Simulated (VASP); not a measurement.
Wanted: the native input for a VASP 6.6.1 run.

```yaml
Task: single point
Functional: LDA
Potentials_or_basis: VASP PAW LDA potentials, release 64 (Os)
Cutoff: 600 eV
k_mesh: 9 × 9 × 9
Occupations: fermi-dirac, width 0.05 eV
Spin: no spin polarisation
Dipole_correction: no
Further_INCAR_settings: ALGO = Normal; EDIFF = 1e-06; NBANDS = 10
```

The structure of Os lies in POSCAR:

```
Os
1.0
    0.0000000000      1.8938049384      1.8938049384
    1.8938049384      0.0000000000      1.8938049384
    1.8938049384      1.8938049384      0.0000000000
Os
1
Direct
    0.0000000000      0.0000000000      0.0000000000
```

This isn't the form of Os at room conditions, which is hcp.

The input as run:

INCAR

```
SYSTEM = Os
PREC     = Accurate       ! precision mode
ENCUT    = 600            ! plane-wave cutoff, eV
EDIFF    = 1E-6           ! SCF threshold, eV
ISMEAR   = -1             ! smearing method
SIGMA    = 0.05           ! smearing width, eV
LREAL    = .FALSE.        ! projectors in reciprocal space
LASPH    = .TRUE.         ! aspherical terms in the spheres
NELM     = 120            ! most SCF steps
ALGO     = Normal         ! electronic algorithm
ISIF     = 2              ! what is computed and relaxed
LWAVE    = .FALSE.        ! write WAVECAR
LCHARG   = .TRUE.         ! write CHGCAR
GGA      = CA             ! functional
LELF     = .TRUE.         ! ELF
LVHAR    = .TRUE.       
NBANDS   = 10             ! bands
GGA_COMPAT= .FALSE.
```

KPOINTS

```
regular mesh
0
G
  9 9 9
  0 0 0
```

Potentials or basis: VASP PAW LDA potentials, release 64 (Os).

The run is started by

```sh
$ cat potpaw_LDA.64/Os/POTCAR > POTCAR
$ mpirun -np 1 vasp_std > vasp.out
```

It gave:

```
Pressure               : 6.5 GPa
Band gap on the k mesh : zero (bands 4 and 5 overlap by 3.76 eV)
```

Caveat: the cell stands under pressure; spin-orbit coupling is left out, which moves the levels of the heavy elements.

Run time: 8.7 s on 1 thread of Intel Xeon 8259CL, with other jobs on the host, peak memory 0.13 GiB.
